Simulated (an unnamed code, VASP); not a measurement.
ZnS in VASP and in the unnamed code

```xyz
6
Lattice="2.7046 -2.7046 0.0000 2.7046 0.0000 -2.7046 6.2207 4.5979 5.4093" Properties=species:S:1:pos:R:3 pbc="T T T"
Zn    4.2825   -1.1268   -1.1268
Zn    4.2825    4.2825    4.2825
Zn    4.2825    1.5779    1.5779
S     8.3395    2.9302    2.9302
S     8.3395    0.2256    0.2256
S     2.9302    0.2256    0.2256
```

Alike in both runs: task single point; functional r2SCAN; k mesh 7 × 7 × 3; occupations gaussian, width 0.05 eV; no spin polarisation.

```csv
,VASP,unnamed code
version,VASP 6.6.1,unnamed code
potentials or method,"VASP PAW PBE potentials, release 64 (Zn, S)","scalar-relativistic, plane waves, PAW"
plane-wave cutoff (eV),520,500
valence electrons in the cell,54,54
```

```tsv
	VASP	unnamed code	unnamed code less VASP
gap on the k mesh at the Fermi level (eV)	2.16	2.15	-0.007
least direct gap on the mesh (eV)	2.16	2.15	-0.007
pressure (GPa)	-1.4	-1.5	-0.05
traceless stress, the component that is largest in VASP (GPa)	-2.55	-2.55	-0.006
rms of the force components (eV/Å)	0.233	0.232	-0.0006
```

VASP's potentials were made for PBE, not for r2SCAN. Atom by atom the forces differ by 0.008 eV/Å (rms over components).

Time and hardware:

|  | VASP | unnamed code |
| --- | --- | --- |
| wall time | not given | 31 s |
| run on | 1 core | 2 threads |
| processor | Intel Xeon Platinum 8488C (Sapphire Rapids) | Arm Neoverse V2 |
| launch command | `mpirun -np 1 vasp_std > vasp.out` | `dft run input.yaml --threads 2 --pin off --max-ram 5120MiB --backend cpu --events-out ev --progress --plain --runs-dir out` |

Each run was timed once on a host shared with other jobs, which can slow it. A run may also have computed things that aren't shown. The unnamed code was a development build.
